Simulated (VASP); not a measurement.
# BeCd2S3 (P-6m2) in VASP: relaxation of cell and atoms with PBE

Aim: the relaxation of cell and atoms of BeCd2S3 with PBE.

All numbers are computed with VASP 6.6.1; they aren't measurements. Logs are shortened: lines on timing, memory, paths and dates and some standing lists are left out, and cuts for length are marked.

## (1) The cell of the first run

The structure is hexagonal, space group P-6m2 (No. 187). Conventional cell: a = 4.195 Å, b = 4.195 Å, c = 8.835 Å, α = 90.00°, β = 90.00°, γ = 120.00°. Within 3.3 Å of Be (site symmetry -6m2) lie 3 S at 2.42 Å and 6 Cd at 3.26 Å. Cd (site symmetry 3m) has 3 Be at 3.26 Å and 9 S at 3.26 to 3.30 Å and 8 Cd at 4.20 to 4.48 Å within 4.5 Å. Within 3.4 Å of S (site symmetry -6m2) lie 3 S at 2.42 Å and 6 Cd at 3.30 Å. S (site symmetry -6m2) has 3 Be at 2.42 Å and 6 Cd at 3.26 Å within 3.3 Å. Within 3.4 Å of S (site symmetry -6m2) lie 3 S at 2.42 Å and 6 Cd at 3.30 Å.

The cell was generated, and may not be a known phase.

## (2) Relaxation of cell and atoms, PBE

Contents of INCAR:

```
SYSTEM = BeCd2S3
PREC = Accurate ; ENCUT = 550
EDIFF = 1E-7 ; ISMEAR = 0
SIGMA = 0.1 ; LREAL = .False.
LASPH = .True. ; NELM = 120
ALGO = Normal ; ISIF = 3
LWAVE = .False. ; LCHARG = .False.
GGA = PE ; IBRION = 2
NSW = 100 ; EDIFFG = -0.01
GGA_COMPAT = .False. ; NELMIN = 4
KPAR = 8
```

Contents of KPOINTS:

```
Automatic mesh
0
Gamma
  12 12 4
  0 0 0
```

Contents of POSCAR:

```
BeCd2S3
1.0
    4.1950400500      0.0000000000      0.0000000000
   -2.0975200200      3.6330112500      0.0000000000
    0.0000000000      0.0000000000      8.8346859800
Be Cd S
1 2 3
Direct
    0.6666666700      0.3333333300      0.0000000000
    0.3333333300      0.6666666700      0.2462391900
    0.3333333300      0.6666666700      0.7537608100
    0.6666666700      0.3333333300      0.5000000000
    0.0000000000      0.0000000000      0.0000000000
    0.0000000000      0.0000000000      0.5000000000
```

Potentials or basis: VASP PAW PBE potentials, release 64 (Be, Cd, S).

Command:

```sh
cat potpaw_PBE.64/Be/POTCAR potpaw_PBE.64/Cd/POTCAR potpaw_PBE.64/S/POTCAR > POTCAR
mpirun -np 8 vasp_std > vasp.out
```

OUTCAR:

```text
SYSTEM = BeCd2S3
   PREC = Accurate
   ENCUT = 550
   EDIFF = 1E-7
   ISMEAR = 0
   LREAL = .False.
   LASPH = .True.
   NELM = 120
   ISIF = 3
   GGA = PE
   IBRION = 2
   NSW = 100
   EDIFFG = -0.01
   NELMIN = 4

 ion  position               nearest neighbor table
   1  0.667  0.333  0.000-   5 2.42   5 2.42   5 2.42
   2  0.333  0.667  0.246-   5 3.26   5 3.26   5 3.26
   3  0.333  0.667  0.754-   5 3.26   5 3.26   5 3.26
   4  0.667  0.333  0.500-   6 2.42   6 2.42   6 2.42
   5  0.000  0.000  0.000-   1 2.42   1 2.42   1 2.42   3 3.26   2 3.26   2 3.26   3 3.26   2 3.26
                             3 3.26
   6  0.000  0.000  0.500-   4 2.42   4 2.42   4 2.42

  LATTYP: Found a hexagonal cell.
 ALAT       =     4.1950400500
 C/A-ratio  =     2.1059837033

  Lattice vectors:

 A1 = (   4.1950400500,   0.0000000000,   0.0000000000)
 A2 = (  -2.0975200200,   3.6330112500,   0.0000000000)
 A3 = (   0.0000000000,   0.0000000000,   8.8346859800)

Analysis of symmetry for initial positions (statically):
=====================================================================
 Subroutine PRICEL returns:
 Original cell was already a primitive cell.

 Routine SETGRP: Setting up the symmetry group for a
 hexagonal supercell.

 Subroutine GETGRP returns: Found 12 space group operations
 (whereof 12 operations were pure point group operations)
 out of a pool of 24 trial point group operations.

The static configuration has the point symmetry D_3h.

Analysis of symmetry for dynamics (positions and initial velocities):
=====================================================================
 Subroutine PRICEL returns:
 Original cell was already a primitive cell.

 Routine SETGRP: Setting up the symmetry group for a
 hexagonal supercell.

 Subroutine GETGRP returns: Found 12 space group operations
 (whereof 12 operations were pure point group operations)
 out of a pool of 24 trial point group operations.

The dynamic configuration has the point symmetry D_3h.

 Subroutine INISYM returns: Found 12 space group operations
 (whereof 12 operations are pure point group operations),
 and found     1 'primitive' translations

----------------------------------------------------------------------------------------

                                     Primitive cell

  volume of cell :     134.6462

  direct lattice vectors                    reciprocal lattice vectors
     4.195040050  0.000000000  0.000000000     0.238376747  0.137626879  0.000000000
    -2.097520020  3.633011250  0.000000000     0.000000000  0.275253758  0.000000000
     0.000000000  0.000000000  8.834685980     0.000000000  0.000000000  0.113190214

  length of vectors
     4.195040050  4.195040045  8.834685980     0.275253758  0.275253758  0.113190214

  position of ions in fractional coordinates (direct lattice)
     0.666666670  0.333333330  0.000000000
     0.333333330  0.666666670  0.246239190
     0.333333330  0.666666670  0.753760810
     0.666666670  0.333333330  0.500000000
     0.000000000  0.000000000  0.000000000
     0.000000000  0.000000000  0.500000000

  ion indices of the primitive-cell ions
   primitive index   ion index
                 1           1
                 2           2
                 3           3
                 4           4
                 5           5
                 6           6

----------------------------------------------------------------------------------------

 KPOINTS: Automatic mesh

Automatic generation of k-mesh.
 Grid dimensions read from file:
 generate k-points for:   12   12    4

 Generating k-lattice:

  Cartesian coordinates                     Fractional coordinates (reciprocal lattice)
     0.019864729  0.011468907  0.000000000     0.083333333  0.000000000  0.000000000
     0.000000000  0.022937813  0.000000000     0.000000000  0.083333333  0.000000000
     0.000000000  0.000000000  0.028297554     0.000000000  0.000000000  0.250000000

  Length of vectors
     0.022937813  0.022937813  0.028297554

  Shift w.r.t. Gamma in fractional coordinates (k-lattice)
     0.000000000  0.000000000  0.000000000

 Subroutine IBZKPT returns following result:
 ===========================================

 Found     57 irreducible k-points:

 Following reciprocal coordinates:
            Coordinates               Weight
  0.000000  0.000000  0.000000      1.000000
  0.083333  0.000000  0.000000      6.000000
  0.166667  0.000000  0.000000      6.000000
  0.250000  0.000000  0.000000      6.000000
  0.333333  0.000000  0.000000      6.000000
  0.416667  0.000000  0.000000      6.000000
[... 16 lines left out ...]
  0.250000  0.000000  0.250000     12.000000
  0.333333  0.000000  0.250000     12.000000
 [... further k-points ...]
   k-points           NKPTS =     57   k-points in BZ     NKDIM =     57   number of bands    NBANDS=     26
   number of dos      NEDOS =    301   number of ions     NIONS =      6
   total plane-waves  NPLWV =  71680
   dimension x,y,z NGX =    32 NGY =   32 NGZ =   70
   dimension x,y,z NGXF=    64 NGYF=   64 NGZF=  140
   ions per type =               1   2   3
   NGX,Y,Z   is equivalent  to a cutoff of  12.68, 12.68, 13.17 a.u.
   NGXF,Y,Z  is equivalent  to a cutoff of  25.36, 25.36, 26.34 a.u.
 SYSTEM =  BeCd2S3
   PREC   = accura    normal or accurate (medium, high low for compatibility)
   ISTART =      0    job   : 0-new  1-cont  2-samecut
   ICHARG =      2    charge: 1-file 2-atom 10-const
   ISPIN  =      1    spin polarized calculation?
   LNONCOLLINEAR =      F non collinear calculations
   LSORBIT =      F    spin-orbit coupling
   LASPH  =      T    aspherical Exc in radial PAW
   ENCUT  =  550.0 eV  40.42 Ry    6.36 a.u.   8.02  8.02 16.89*2*pi/ulx,y,z
   NELM   =    120;   NELMIN=  4; NELMDL= -5     # of ELM steps
   EDIFF  = 0.1E-06   stopping-criterion for ELM
   LREAL  =      F    real-space projection
   EDIFFG = -.1E-01   stopping-criterion for IOM
   NSW    =    100    number of steps for IOM
   IBRION =      2    ionic relax: 0-MD 1-quasi-New 2-CG
   NFREE  =      1    steps in history (QN), initial steepest desc. (CG)
   ISIF   =      3    stress and relaxation
   ISYM   =      2    0-nonsym 1-usesym 2-fastsym
   POTIM  = 0.5000    time-step for ionic-motion
   TEBEG  =    0.0;   TEEND  =   0.0 temperature during run
   PSTRESS=    0.0 pullay stress
   NELECT =      44.0000    total number of electrons
   NUPDOWN=      -1.0000    fix difference up-down
   EMIN   =  10.00;   EMAX   =-10.00  energy-range for DOS
   EFERMI =   0.00;   METHOD = LEGACY
   ISMEAR =     0;   SIGMA  =   0.10  broadening in eV -4-tet -1-fermi 0-gaus
   EFERMI_NEDOS =   21; number of points for ismear=-14 and -15
   IALGO  =     38    algorithm
   IMIX   =      4    mixing-type and parameters
     AMIX     =   0.40;   BMIX     =  1.00
     AMIX_MAG =   1.60;   BMIX_MAG =  1.00
  volume/ion in A,a.u.               =      22.44       151.44
  Fermi-wavevector in a.u.,A,eV,Ry     =   1.127616  2.130884 17.300037  1.271517
  Thomas-Fermi vector in A             =   2.264302
   LORBIT       =      0    0 simple, 1 ext, 2 COOP (PROOUT), +10 PAW based schemes
   GGA     = PE    functional components
   LHFCALC =     F    Hartree Fock is set to
   AEXX    =    0.0000 exact exchange contribution
   IVDW    =     0    specifies the selected vdW correction
   LEPSILON=     F    determine dielectric tensor
   LRPA    =     F    only Hartree local field effects (RPA)
 conjugate gradient relaxation of ions
 non-spin polarized calculation
 Gauss-broadening in eV      SIGMA  =   0.10
  energy-cutoff  :      550.00
  volume of cell :      134.65
 maximum number of plane-waves:      3970
   NGX = 17   NGY = 17   NGZ = 33

--------------------------------------- Ionic step        1  -------------------------------------------

 number of electron      44.0000007 magnetization

 Free energy of the ion-electron system (eV)
  ---------------------------------------------------
  ext. energy  EPLUGINS =         0.00000000
  ---------------------------------------------------
  free energy    TOTEN  =       -15.08915179 eV

  energy without entropy =      -15.07937521  energy(sigma->0) =      -15.08426350

------------------------ aborting loop because EDIFF is reached ----------------------------------------

  FORCE on cell =-STRESS in cart. coord.  units (eV):
  Direction    XX          YY          ZZ          XY          YZ          ZX
  --------------------------------------------------------------------------------------
  -------------------------------------------------------------------------------------
  Total       -3.6815778     -3.6815778     -1.8473429     -0.0000000      0.0000000     -0.0000000
  in kB      -43.8077143    -43.8077142    -21.9818445     -0.0000001      0.0000000     -0.0000000
  external PRESSURE =     -36.5324243 kB  Pullay stress =       0.0000000 kB
[... 101 lines left out ...]
  FREE ENERGIE OF THE ION-ELECTRON SYSTEM (eV)
  ---------------------------------------------------
  free  energy   TOTEN  =       -15.2456692857 eV

  energy  without entropy=      -15.2338272941  energy(sigma->0) =      -15.23974829

[... ionic steps 4 to 30 ...]

--------------------------------------- Ionic step       31  -------------------------------------------

 number of electron      43.9999981 magnetization

------------------------ aborting loop because EDIFF is reached ----------------------------------------

  FORCE on cell =-STRESS in cart. coord.  units (eV):
  Direction    XX          YY          ZZ          XY          YZ          ZX
  --------------------------------------------------------------------------------------
  -------------------------------------------------------------------------------------
  Total       -0.0197261     -0.0197261      0.1889244     -0.0000000      0.0000000     -0.0000000
  in kB       -0.2030563     -0.2030563      1.9447461     -0.0000000      0.0000000     -0.0000000
  external PRESSURE =       0.5128778 kB  Pullay stress =       0.0000000 kB
[... 65 lines left out ...]
  energy  without entropy=      -16.0280881803  energy(sigma->0) =      -16.03367241

--------------------------------------- Ionic step       33  -------------------------------------------

 number of electron      43.9999991 magnetization

 Free energy of the ion-electron system (eV)
  ---------------------------------------------------
  ext. energy  EPLUGINS =         0.00000000
  ---------------------------------------------------
  free energy    TOTEN  =       -16.03964376 eV

  energy without entropy =      -16.02856067  energy(sigma->0) =      -16.03410221

 E-fermi :   1.8602     XC(G=0):  -8.5768

 val. band max:        1.8516021421   @ k =   0.4167   0.1667   0.5000
 cond. band min:       1.8916345441   @ k =   0.3333   0.3333   0.2500
 fundamental gap:      0.0400324020
 Fermi energy:         1.8601865068

 k-point     1 :       0.0000    0.0000    0.0000
  band No.  band energies     occupation
      1     -15.8557      2.00000
      2     -11.9006      2.00000
      3      -5.8447      2.00000
      4      -5.8377      2.00000
      5      -5.7564      2.00000
      6      -5.7564      2.00000
[... 685 lines left out ...]
     25       4.3128      0.00000
     26       4.7128      0.00000

 [... further k-points ...]
[... 5 lines left out ...]
  --------------------------------------------------------------------------------------
  -------------------------------------------------------------------------------------
  Total       -0.0411309     -0.0411309     -0.0084734     -0.0000000      0.0000000     -0.0000000
  in kB       -0.4202140     -0.4202140     -0.0865687     -0.0000000      0.0000000     -0.0000000
  external PRESSURE =      -0.3089989 kB  Pullay stress =       0.0000000 kB
[... 21 lines left out ...]
  FREE ENERGIE OF THE ION-ELECTRON SYSTEM (eV)
  ---------------------------------------------------
  free  energy   TOTEN  =       -16.0396437576 eV

  energy  without entropy=      -16.0285606705  energy(sigma->0) =      -16.03410221

 reached required accuracy - stopping structural energy minimisation
```

Run time: 11 min. Hardware: 8 MPI ranks of Intel Xeon Platinum 8375C at 2.90GHz (Ice Lake), shared host; peak memory 0.46 GiB.

Results:

```
Free energy                           : -16.0396 eV
Relaxed volume                        : 26.14 Å³/atom
Relaxed cell                          : a = 3.724 Å, b = 3.724 Å, c = 13.058 Å, α = 90.00°, β = 90.00°, γ = 120.00°
Space group after relaxing (to 0.1 Å) : P-6m2 (No. 187)
Energy gained by relaxing             : 158.4 meV/atom
Ionic steps                           : 33
Pressure after relaxing               : 0.0 GPa
Largest force after relaxing          : 0.007 eV/Å
Band gap on the k mesh                : zero (bands 22 and 23 overlap by 0.76 eV)
```

Forces on the atoms (eV/Å):
```
Be   0.000  0.000  0.000
Cd   0.000  0.000 -0.007
Cd   0.000  0.000  0.007
S    0.000  0.000  0.000
S    0.000  0.000  0.000
S    0.000  0.000  0.000
```

Step by step:
```tsv
step	energy change (eV)	largest force (eV/Å)	pressure (GPa)	volume (Å³)
1	0.0000	0.1675	-3.65	134.65
2	-0.1515	0.1674	-0.69	124.91
3	-0.1565	0.1651	0.04	123.01
4	-0.1565	0.1648	0.13	122.78
5	-0.1593	0.1478	0.13	122.84
6	-0.1662	0.0965	0.15	123.03
7	-0.1728	0.0008	0.20	123.39
8	-0.1730	0.0187	0.22	123.46
9	-0.1746	0.0200	-0.26	125.15
10	-0.1746	0.0199	-0.24	125.09
11	-0.1758	0.0220	-0.27	125.38
12	-0.1802	0.0288	-0.35	126.24
13	-0.1924	0.0444	-0.49	127.93
14	-0.2320	0.0850	-0.68	131.19
15	-0.3849	0.1909	-0.77	137.19
16	-0.8160	0.1975	0.02	147.24
17	0.2709	0.0292	3.02	160.05
18	-0.8651	0.1934	0.54	149.31
19	-0.8820	0.1590	1.50	152.61
20	-0.8885	0.1680	1.29	151.94
21	-0.8737	0.1144	-1.46	163.27
22	-0.9103	0.1434	0.00	156.74
23	-0.9179	0.1237	-0.05	157.85
24	-0.9232	0.0995	-0.12	159.70
25	-0.9287	0.0918	-0.04	158.98
26	-0.9404	0.0667	0.22	156.80
27	-0.9417	0.0001	0.79	152.49
28	-0.9450	0.0316	0.52	154.44
29	-0.9473	0.0258	0.37	154.77
30	-0.9495	0.0129	0.06	155.51
31	-0.9496	0.0123	0.05	155.65
32	-0.9501	0.0104	0.02	156.04
33	-0.9505	0.0066	-0.03	156.82
```

Final structure:
```
Be Cd S
1.0
     3.72399    0.00000    0.00000
    -1.86199    3.22507    0.00000
     0.00000    0.00000   13.05752
Be Cd S
1 2 3
Direct
  0.66667 0.33333 0.00000
  0.33333 0.66667 0.25026
  0.33333 0.66667 0.74974
  0.66667 0.33333 0.50000
  0.00000 0.00000 0.00000
  0.00000 0.00000 0.50000
```

Caveat: the volume moved by over 15 % at a fixed basis, so the end points are rough; semilocal functionals underestimate gaps, and a narrow one can read as zero.

The gap in the log of VASP goes by the Fermi energy; the results here count the filled bands.